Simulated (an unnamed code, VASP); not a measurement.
Two plane-wave programs on InSe

```xyz
4
Lattice="5.8474 -1.9963 0.0381 5.8885 2.1137 0.0792 -1.5562 0.0272 4.3077" Properties=species:S:1:pos:R:3 pbc="T T T"
In   10.3667    0.1039    0.1253
In   -0.1870    0.0407    4.2997
Se    6.7466    0.0949    2.8430
Se    3.4331    0.0497    1.5820
```

Change from the starting cell: equal xy, yz and zx shear strains of +2 %, PAW files.

Alike in both runs: task electric field gradients; functional PBE; k mesh 7 × 7 × 6; occupations fermi-dirac, width 0.02 eV; no spin polarisation.

```csv
,VASP,unnamed code
version,VASP 6.6.1,unnamed code
potentials or method,"VASP PAW PBE potentials, release 64 (In_d, Se)","PAW with the unnamed code's default frozen-core files, scalar-relativistic"
plane-wave cutoff (eV),520,420
valence electrons in the cell,38,58
```

|  | VASP | unnamed code | unnamed code less VASP |
| --- | --- | --- | --- |
| gap on the k mesh at the Fermi level (eV) | 0.85 | 0.86 | +0.004 |
| pressure (GPa) | 2.8 | 2.8 | -0.04 |
| traceless stress, the component that is largest in VASP (GPa) | 2.12 | 2.12 | -0.001 |
| rms of the force components (eV/Å) | 0.320 | 0.320 | +0.0006 |
| size of Vzz on the site where it differs most (V/Å²) | 69.3 | 71.9 | +2.61 |

Atom by atom the forces differ by 0.007 eV/Å (rms over components). The functional is the same, so the differences come from potentials, cutoffs and numerics. VASP's potentials hold 38 valence electrons a cell and the unnamed code's 58, so a difference there can come from the potentials and not from the codes.

Cost of the runs:

|  | VASP | unnamed code |
| --- | --- | --- |
| wall time | not given | 30 s |
| run on | 1 core | 1 thread |
| processor | Intel Xeon 8259CL | Intel Xeon Platinum 8488C (Sapphire Rapids) |
| launch command | `mpirun -np 1 vasp_std > vasp.out` | `dft run input.yaml --threads 1 --pin off --max-ram 4096MiB --backend cpu --events-out ev --progress --plain --runs-dir out` |

Each run was timed once on a host shared with other jobs, which can slow it. A time includes anything else that the run computed. The unnamed code was a development build. These times show the scale of the cost.
